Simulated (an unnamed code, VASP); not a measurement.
Two plane-wave programs on YHf3

```
Y Hf
1.0
     4.37033    0.00000    0.00000
     0.00000    4.37033    0.00000
     0.00000    0.00000    4.37033
Y Hf
1 3
Direct
  0.00000 0.00000 0.00000
  0.00000 0.50000 0.50000
  0.50000 0.00000 0.50000
  0.50000 0.50000 0.00000
```

Alike in both runs: task relaxation of cell and atoms; functional PBE; k mesh 4 × 4 × 4; occupations gaussian, width 0.1 eV; no spin polarisation.

```csv
,VASP,unnamed code
version,VASP 6.6.1,unnamed code
potentials or method,"VASP PAW PBE potentials, release 64 (Y_sv, Hf_pv), cutoff 600 eV","scalar-relativistic, plane waves, PAW"
valence electrons in the cell,41,89
```

The unnamed code gave:

| Item | Value |
| --- | --- |
| gap on the k mesh at the Fermi level, each at its own relaxed structure (eV) | none |
| relaxed volume (Å³/atom) | 24.21 |
| relaxed cell length with the largest relative difference (Å) | 4.592 |

Task: What did VASP give for the same quantities?

Result: gap on the k mesh at the Fermi level, each at its own relaxed structure (eV): none; relaxed volume (Å³/atom): 24.19; relaxed cell length with the largest relative difference (Å): 4.591.

A gap of «none» marks a metal or a gap that the smearing closes. VASP's potentials hold 41 valence electrons a cell and the unnamed code's 89, so a difference there can come from the potentials and not from the codes.

Spin-orbit coupling is off throughout. Noted on VASP's run: the volume moved by over 15 %.

Time and hardware:

|  | VASP | unnamed code |
| --- | --- | --- |
| wall time | not given | 17 s |
| run on | 1 core | 1 thread |
| processor | AMD EPYC 7R13 (Zen 3) | Intel Xeon Platinum 8259CL (Skylake/Cascade Lake) |
| launch command | `mpirun -np 1 vasp_std > vasp.out` | `dft run input.yaml --threads 1 --pin off --max-ram 2560MiB --backend cpu --events-out ev --progress --plain --runs-dir out` |

Each time is that of a single run on a host shared with other jobs, which can slow it. The unnamed code's time covers its whole relaxation, of 4 steps. The unnamed code was a development build. These times show the scale of the cost.
